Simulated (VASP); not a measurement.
# Hf2SiO4 (C2/m) in VASP: further runs

Hf2SiO4 is run at these levels: PBE; tasks: single point.

Everything below comes from runs of VASP 6.6.1. Logs are shortened: lines on timing, memory, paths and dates and some standing lists are left out, and cuts for length are marked.

## Step 1: The cell of the first run

It takes space group C2/m (No. 12, monoclinic). Conventional cell: a = 7.964 Å, b = 4.946 Å, c = 3.831 Å, α = 90.00°, β = 98.50°, γ = 90.00°. Hf (site symmetry m) has 8 O at 2.28 to 2.48 Å and 3 Si at 2.98 to 3.08 Å and 3 Hf at 3.04 to 3.18 Å within 3.2 Å. Within 2.4 Å of Si (site symmetry 2/m) lie 4 O at 1.79 Å. O (site symmetry 1) has 1 Si at 1.79 Å and 4 Hf at 2.28 to 2.48 Å and 5 O at 2.39 to 2.61 Å within 2.7 Å.

The cell was generated, and may not be a known phase.

## Step 2: Single point, PBE

File INCAR:

```
SYSTEM = Hf2SiO4
PREC = Accurate
ENCUT = 600
EDIFF = 1E-6
ISMEAR = 0
SIGMA = 0.2
LREAL = .FALSE.
LASPH = .TRUE.
NELM = 120
ALGO = Normal
ISIF = 2
LWAVE = .FALSE.
LCHARG = .FALSE.
GGA = PE
NBANDS = 33
GGA_COMPAT = .FALSE.
```

File KPOINTS:

```
Automatic mesh
0
G
  4 4 4
  0 0 0
```

File POSCAR:

```
Hf2SiO4
1.0
    3.9673477036     -2.4728540823      0.3412045485
    3.9673477036      2.4728540823      0.3412045485
    0.2397622026      0.0000000000      3.8231025766
Hf Si O
2 1 4
Direct
    0.3331641312      0.3331641312      0.3180574466
    0.6668358688      0.6668358688      0.6819425534
    0.0000000000      0.0000000000      0.0000000000
    0.1494668198      0.6335611507      0.7915301936
    0.3664388493      0.8505331802      0.2084698064
    0.8505331802      0.3664388493      0.2084698064
    0.6335611507      0.1494668198      0.7915301936
```

Potentials or basis: VASP PAW PBE potentials, release 64 (Hf_pv, Si, O).

Command:

```sh
cat potpaw_PBE.64/Hf_pv/POTCAR potpaw_PBE.64/Si/POTCAR potpaw_PBE.64/O/POTCAR > POTCAR
mpirun -np 1 vasp_std > vasp.out
```

OUTCAR:

```text
SYSTEM = Hf2SiO4
   PREC = Accurate
   ENCUT = 600
   EDIFF = 1E-6
   ISMEAR = 0
   LREAL = .FALSE.
   LASPH = .TRUE.
   NELM = 120
   ISIF = 2
   GGA = PE

 ion  position               nearest neighbor table
   1  0.333  0.333  0.318-   4 2.28   7 2.28   6 2.29   5 2.29   4 2.33   7 2.33   6 2.48   5 2.48
                             3 2.98   3 2.98   2 3.04   2 3.04   3 3.08   2 3.18   2 3.33   3 3.44
   2  0.667  0.667  0.682-   5 2.28   6 2.28   4 2.29   7 2.29   5 2.33   6 2.33   7 2.48   4 2.48
                             3 2.98   3 2.98   1 3.04   1 3.04   3 3.08   1 3.18   1 3.33   3 3.44
   3  0.000  0.000  0.000-   4 1.79   5 1.79   6 1.79   7 1.79   2 2.98   2 2.98   1 2.98   1 2.98
                             1 3.08   2 3.08   2 3.44   1 3.44
   4  0.149  0.634  0.792-   3 1.79   1 2.28   2 2.29   1 2.33   2 2.48
   5  0.366  0.851  0.208-   3 1.79   2 2.28   1 2.29   2 2.33   1 2.48
   6  0.851  0.366  0.208-   3 1.79   2 2.28   1 2.29   2 2.33   1 2.48
   7  0.634  0.149  0.792-   3 1.79   1 2.28   2 2.29   1 2.33   2 2.48

  LATTYP: Found a base centered monoclinic cell.
 ALAT       =     7.9639860234
 B/A-ratio  =     0.6210091467
 C/A-ratio  =     0.4809919826
 COS(beta)  =    -0.1478797376

  Lattice vectors:

 A1 = (  -3.9673477036,   2.4728540823,  -0.3412045485)
 A2 = (  -3.9673477036,  -2.4728540823,  -0.3412045485)
 A3 = (   0.2397622026,   0.0000000000,   3.8231025766)

Analysis of symmetry for initial positions (statically):
=====================================================================
 Subroutine PRICEL returns:
 Original cell was already a primitive cell.

 Routine SETGRP: Setting up the symmetry group for a
 base centered monoclinic supercell.

 Subroutine GETGRP returns: Found  4 space group operations
 (whereof  4 operations were pure point group operations)
 out of a pool of  4 trial point group operations.

The static configuration has the point symmetry C_2h.

Analysis of symmetry for dynamics (positions and initial velocities):
=====================================================================
 Subroutine PRICEL returns:
 Original cell was already a primitive cell.

 Routine SETGRP: Setting up the symmetry group for a
 base centered monoclinic supercell.

 Subroutine GETGRP returns: Found  4 space group operations
 (whereof  4 operations were pure point group operations)
 out of a pool of  4 trial point group operations.

The dynamic configuration has the point symmetry C_2h.

 Subroutine INISYM returns: Found  4 space group operations
 (whereof  4 operations are pure point group operations),
 and found     1 'primitive' translations

----------------------------------------------------------------------------------------

                                     Primitive cell

  volume of cell :      74.6098

  direct lattice vectors                    reciprocal lattice vectors
     3.967347704 -2.472854082  0.341204548     0.126712218 -0.202195513 -0.007946635
     3.967347704  2.472854082  0.341204548     0.126712218  0.202195513 -0.007946635
     0.239762203  0.000000000  3.823102577    -0.022617643  0.000000000  0.262986105

  length of vectors
     4.687352734  4.687352734  3.830613427     0.238751253  0.238751253  0.263956908

  position of ions in fractional coordinates (direct lattice)
     0.333164131  0.333164131  0.318057447
     0.666835869  0.666835869  0.681942553
     0.000000000  0.000000000  0.000000000
     0.149466820  0.633561151  0.791530194
     0.366438849  0.850533180  0.208469806
     0.850533180  0.366438849  0.208469806
     0.633561151  0.149466820  0.791530194

  ion indices of the primitive-cell ions
   primitive index   ion index
                 1           1
                 2           2
                 3           3
                 4           4
                 5           5
                 6           6
                 7           7

----------------------------------------------------------------------------------------

 KPOINTS: Automatic mesh

Automatic generation of k-mesh.
 Grid dimensions read from file:
 generate k-points for:    4    4    4

 Generating k-lattice:

  Cartesian coordinates                     Fractional coordinates (reciprocal lattice)
     0.031678055 -0.050548878 -0.001986659     0.250000000 -0.000000000  0.000000000
     0.031678055  0.050548878 -0.001986659    -0.000000000  0.250000000  0.000000000
    -0.005654411  0.000000000  0.065746526    -0.000000000 -0.000000000  0.250000000

  Length of vectors
     0.059687813  0.059687813  0.065989227

  Shift w.r.t. Gamma in fractional coordinates (k-lattice)
     0.000000000  0.000000000  0.000000000

 Subroutine IBZKPT returns following result:
 ===========================================

 Found     24 irreducible k-points:

 Following reciprocal coordinates:
            Coordinates               Weight
  0.000000  0.000000  0.000000      1.000000
  0.250000 -0.000000  0.000000      4.000000
  0.500000 -0.000000  0.000000      2.000000
  0.250000  0.250000  0.000000      2.000000
  0.500000  0.250000  0.000000      4.000000
 -0.250000  0.250000  0.000000      2.000000
[... 16 lines left out ...]
 -0.250000  0.250000  0.500000      2.000000
  0.500000  0.500000  0.500000      1.000000
   k-points           NKPTS =     24   k-points in BZ     NKDIM =     24   number of bands    NBANDS=     33
   number of dos      NEDOS =    301   number of ions     NIONS =      7
   total plane-waves  NPLWV =  51200
   dimension x,y,z NGX =    40 NGY =   40 NGZ =   32
   dimension x,y,z NGXF=    80 NGYF=   80 NGZF=   64
   ions per type =               2   1   4
   NGX,Y,Z   is equivalent  to a cutoff of  14.19, 14.19, 13.89 a.u.
   NGXF,Y,Z  is equivalent  to a cutoff of  28.37, 28.37, 27.78 a.u.
 SYSTEM =  Hf2SiO4
   PREC   = accura    normal or accurate (medium, high low for compatibility)
   ISTART =      0    job   : 0-new  1-cont  2-samecut
   ICHARG =      2    charge: 1-file 2-atom 10-const
   ISPIN  =      1    spin polarized calculation?
   LNONCOLLINEAR =      F non collinear calculations
   LSORBIT =      F    spin-orbit coupling
   LASPH  =      T    aspherical Exc in radial PAW
   ENCUT  =  600.0 eV  44.10 Ry    6.64 a.u.   9.36  9.36  7.65*2*pi/ulx,y,z
   NELM   =    120;   NELMIN=  2; NELMDL= -5     # of ELM steps
   EDIFF  = 0.1E-05   stopping-criterion for ELM
   LREAL  =      F    real-space projection
   EDIFFG = 0.1E-04   stopping-criterion for IOM
   NSW    =      0    number of steps for IOM
   IBRION =     -1    ionic relax: 0-MD 1-quasi-New 2-CG
   NFREE  =      0    steps in history (QN), initial steepest desc. (CG)
   ISIF   =      2    stress and relaxation
   ISYM   =      2    0-nonsym 1-usesym 2-fastsym
   POTIM  = 0.5000    time-step for ionic-motion
   TEBEG  =    0.0;   TEEND  =   0.0 temperature during run
   PSTRESS=    0.0 pullay stress
   NELECT =      48.0000    total number of electrons
   NUPDOWN=      -1.0000    fix difference up-down
   EMIN   =  10.00;   EMAX   =-10.00  energy-range for DOS
   EFERMI =   0.00;   METHOD = LEGACY
   ISMEAR =     0;   SIGMA  =   0.20  broadening in eV -4-tet -1-fermi 0-gaus
   EFERMI_NEDOS =   21; number of points for ismear=-14 and -15
   IALGO  =     38    algorithm
   IMIX   =      4    mixing-type and parameters
     AMIX     =   0.40;   BMIX     =  1.00
     AMIX_MAG =   1.60;   BMIX_MAG =  1.00
  volume/ion in A,a.u.               =      10.66        71.93
  Fermi-wavevector in a.u.,A,eV,Ry     =   1.413264  2.670681 27.175118  1.997315
  Thomas-Fermi vector in A             =   2.534927
   LORBIT       =      0    0 simple, 1 ext, 2 COOP (PROOUT), +10 PAW based schemes
   GGA     = PE    functional components
   LHFCALC =     F    Hartree Fock is set to
   AEXX    =    0.0000 exact exchange contribution
   IVDW    =     0    specifies the selected vdW correction
   LEPSILON=     F    determine dielectric tensor
   LRPA    =     F    only Hartree local field effects (RPA)
 non-spin polarized calculation
 Gauss-broadening in eV      SIGMA  =   0.20
  energy-cutoff  :      600.00
  volume of cell :       74.61
 maximum number of plane-waves:      2504
 NGX is ok and might be reduce to    40
   NGX = 19   NGY = 19   NGZ = 15

 number of electron      47.9999999 magnetization

 Free energy of the ion-electron system (eV)
  ---------------------------------------------------
  ext. energy  EPLUGINS =         0.00000000
  ---------------------------------------------------
  free energy    TOTEN  =       -60.32357814 eV

  energy without entropy =      -60.29131407  energy(sigma->0) =      -60.30744611

 E-fermi :   8.4022     XC(G=0): -12.2337

 val. band max:        8.3902803525   @ k =   0.5000  -0.0000   0.0000
 cond. band min:       8.4307559096   @ k =   0.5000  -0.0000   0.5000
 fundamental gap:      0.0404755571
 Fermi energy:         8.4022431004

 k-point     1 :       0.0000    0.0000    0.0000
  band No.  band energies     occupation
      1     -24.1139      2.00000
      2     -24.0825      2.00000
      3     -23.9049      2.00000
      4     -23.8494      2.00000
      5     -23.7324      2.00000
      6     -23.6884      2.00000
[... 25 lines left out ...]
     32      12.5621      0.00000
     33      13.4189      0.00000

 k-point     2 :       0.2500   -0.0000    0.0000
  band No.  band energies     occupation
      1     -24.1408      2.00000
      2     -24.0840      2.00000
      3     -23.9221      2.00000
      4     -23.8211      2.00000
      5     -23.7327      2.00000
      6     -23.7041      2.00000
[... 25 lines left out ...]
     32      12.7620      0.00000
     33      13.3771      0.00000
[... 754 lines left out ...]
     32      12.3462      0.00000
     33      13.0894      0.00000

 k-point    24 :       0.5000    0.5000    0.5000
  band No.  band energies     occupation
      1     -24.2274      2.00000
      2     -24.1799      2.00000
      3     -24.0603      2.00000
      4     -23.7670      2.00000
      5     -23.7535      2.00000
      6     -23.6875      2.00000
[... 25 lines left out ...]
     32      12.8957      0.00000
     33      12.9409      0.00000

------------------------ aborting loop because EDIFF is reached ----------------------------------------

  FORCE on cell =-STRESS in cart. coord.  units (eV):
  Direction    XX          YY          ZZ          XY          YZ          ZX
  --------------------------------------------------------------------------------------
  -------------------------------------------------------------------------------------
  Total       -1.2649655     -0.9294119     -1.1793764      0.0000000      0.0000000     -0.2793423
  in kB      -27.1639739    -19.9582687    -25.3260282      0.0000000      0.0000000     -5.9986203
  external PRESSURE =     -24.1494236 kB  Pullay stress =       0.0000000 kB

 VOLUME and BASIS-vectors are now :
 -----------------------------------------------------------------------------
  energy-cutoff  :      600.00
  volume of cell :       74.61
      direct lattice vectors                 reciprocal lattice vectors
     3.967347704 -2.472854082  0.341204548     0.126712218 -0.202195513 -0.007946635
     3.967347704  2.472854082  0.341204548     0.126712218  0.202195513 -0.007946635
     0.239762203  0.000000000  3.823102577    -0.022617643  0.000000000  0.262986105

 POSITION                                       TOTAL-FORCE (eV/Angst)
 -----------------------------------------------------------------------------------
      2.71981      0.00000      1.44332         0.010118      0.000000     -0.006115
      5.45464      0.00000      3.06219        -0.010118      0.000000      0.006115
      0.00000      0.00000      0.00000        -0.000000      0.000000      0.000000
      3.29632      1.19709      3.29327        -0.049322     -0.093792     -0.020192
      4.87813      1.19709      1.21224         0.049322     -0.093792      0.020192
      4.87813     -1.19709      1.21224         0.049322      0.093792      0.020192
      3.29632     -1.19709      3.29327        -0.049322      0.093792     -0.020192
 -----------------------------------------------------------------------------------
    total drift:                               -0.000000      0.000000     -0.000000

  FREE ENERGIE OF THE ION-ELECTRON SYSTEM (eV)
  ---------------------------------------------------
  free  energy   TOTEN  =       -60.3235781427 eV

  energy  without entropy=      -60.2913140682  energy(sigma->0) =      -60.30744611
```

Wall time 86 s (1 thread of Intel Xeon (Emerald Rapids), shared host); peak memory 0.25 GiB.

Results:

```
Free energy            : -60.3236 eV
Pressure               : -2.4 GPa
Largest force          : 0.108 eV/Å
Band gap on the k mesh : zero (bands 24 and 25 overlap by 0.06 eV)
```

Forces in eV/Å, atoms in the order of the input:
```
Hf   0.010  0.000 -0.006
Hf  -0.010  0.000  0.006
Si   0.000  0.000  0.000
O   -0.049 -0.094 -0.020
O    0.049 -0.094  0.020
O    0.049  0.094  0.020
O   -0.049  0.094 -0.020
```

Stress tensor (GPa, compression positive):
```
-2.72  0.00 -0.60
 0.00 -2.00  0.00
-0.60  0.00 -2.53
```

Caveat: the k points lie up to 0.41 Å⁻¹ apart; spin-orbit coupling is left out, which moves the levels of the heavy elements.

## Step 3: Single point, PBE

This run uses another cell than the first one, of 11.91 Å³/atom.

File INCAR:

```
PREC     = Accurate       # precision mode
ENCUT    = 600            # plane-wave cutoff, eV
EDIFF    = 1E-6           # SCF threshold, eV
ISMEAR   = 0              # smearing method
SIGMA    = 0.2            # smearing width, eV
LREAL    = False          # projectors in reciprocal space
LASPH    = True           # aspherical terms in the spheres
NELM     = 120            # most SCF steps
ALGO     = Normal         # electronic algorithm
ISIF     = 2              # what is computed and relaxed
LWAVE    = False          # write WAVECAR
LCHARG   = True           # write CHGCAR
GGA      = PE             # functional
LELF     = True           # ELF
LVHAR    = True         
NBANDS   = 33             # bands
GGA_COMPAT= False
```

File KPOINTS:

```
regular mesh
0
Gamma
  5 5 3
```

File POSCAR:

```
Hf2SiO4
1.0
    2.7486807301     -2.7890810896      0.3016537672
    2.7486807301      2.7890810896      0.3016537672
   -1.8497695970      0.0000000000      5.2345387163
Hf Si O
2 1 4
Direct
    0.7402421739      0.7402421739      0.3263427877
    0.2597578261      0.2597578261      0.6736572123
    0.0000000000      0.0000000000      0.0000000000
    0.0000000000      0.5000000000      0.0000000000
    0.2705718064      0.7294281936      0.5000000000
    0.5000000000      0.0000000000      0.0000000000
    0.7294281936      0.2705718064      0.5000000000
```

Potentials or basis: VASP PAW PBE potentials, release 64 (Hf_pv, Si, O).

Command:

```sh
cat potpaw_PBE.64/Hf_pv/POTCAR potpaw_PBE.64/Si/POTCAR potpaw_PBE.64/O/POTCAR > POTCAR
mpirun -np 1 vasp_std > vasp.out
```

Wall time 71 s (1 thread of Intel Xeon 8481C, shared host); peak memory 0.25 GiB.

The run converged. Its results:

| Quantity | Value |
| --- | --- |
| Free energy | -61.1207 eV |
| Pressure | -2.1 GPa |
| Largest force | 0.087 eV/Å |
| Band gap on the k mesh | 0.16 eV (least direct gap 0.18 eV) |

Forces on the atoms (eV/Å):
```
Hf   0.041  0.000  0.077
Hf  -0.041  0.000 -0.077
Si   0.000  0.000  0.000
O    0.000  0.000  0.000
O    0.000  0.064  0.000
O    0.000  0.000  0.000
O    0.000 -0.064  0.000
```

Stress tensor (GPa, compression positive):
```
-1.99  0.00  0.39
 0.00 -2.47  0.00
 0.39  0.00 -1.87
```

Levels at points of the mesh, in eV from the valence-band top:
```
           k point  band 22  band 23  band 24  band 25  band 26  band 27
(0.00, 0.00, 0.00)    -4.29    -4.13    -0.50     0.50     0.98     1.64
```

Caveat: spin-orbit coupling is left out, which moves the levels of the heavy elements. A k mesh can miss the band edges.

The gap in the log of VASP goes by the Fermi energy; the results here count the filled bands.